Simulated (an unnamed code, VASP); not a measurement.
SiGe4: VASP beside the unnamed code

```
Si Ge
1.0
     2.99653    0.00000    0.00000
    -1.49827    2.59507    0.00000
     0.00000    0.00000   23.69444
Si Ge
2 8
Cartesian
  0.0000 1.7300 18.9759
  0.0000 1.7300 4.7186
  0.0000 1.7300 14.2401
  0.0000 1.7300 0.0000
  0.0000 1.7300 9.4544
  1.4983 0.8650 16.7561
  1.4983 0.8650 21.2075
  1.4983 0.8650 2.4870
  1.4983 0.8650 6.9384
  1.4983 0.8650 11.8472
```

Alike in both runs: functional PBE; k mesh 12 × 12 × 2; occupations gaussian, width 0.1 eV; no spin polarisation.

The unnamed code relaxed the structure, and its values are those at the end. VASP's run is a single point on that final structure, the one shown.

|  | VASP | unnamed code |
| --- | --- | --- |
| version | VASP 6.6.1 | unnamed code |
| potentials or method | VASP PAW PBE potentials, release 64 (Si, Ge_d) | scalar-relativistic, plane waves, PAW |
| plane-wave cutoff (eV) | 520 | 420 |
| valence electrons in the cell | 120 | 120 |

|  | VASP | unnamed code | unnamed code less VASP |
| --- | --- | --- | --- |
| gap on the k mesh at the Fermi level (eV) | none | none | - |
| pressure (GPa) | 0.0 | 0.0 | +0.02 |

A gap of «none» marks a metal or a gap that the smearing closes. The functional is the same, so the differences come from potentials, cutoffs and numerics.

Time and hardware:

|  | VASP | unnamed code |
| --- | --- | --- |
| wall time | not given | 13 min |
| run on | 1 core | 1 thread |
| processor | Intel Xeon Platinum 8488C (Sapphire Rapids) | Intel Xeon at 2.7 GHz |
| launch command | `mpirun -np 1 vasp_std > vasp.out` | `dft run input.yaml --threads 1 --pin off --max-ram 2560MiB --backend cpu --events-out ev --progress --plain --runs-dir out` |

Each run was timed once on a shared host, so it is rough. The unnamed code's time covers its whole relaxation, of 17 steps. The unnamed code was a development build. These times show the scale of the cost.
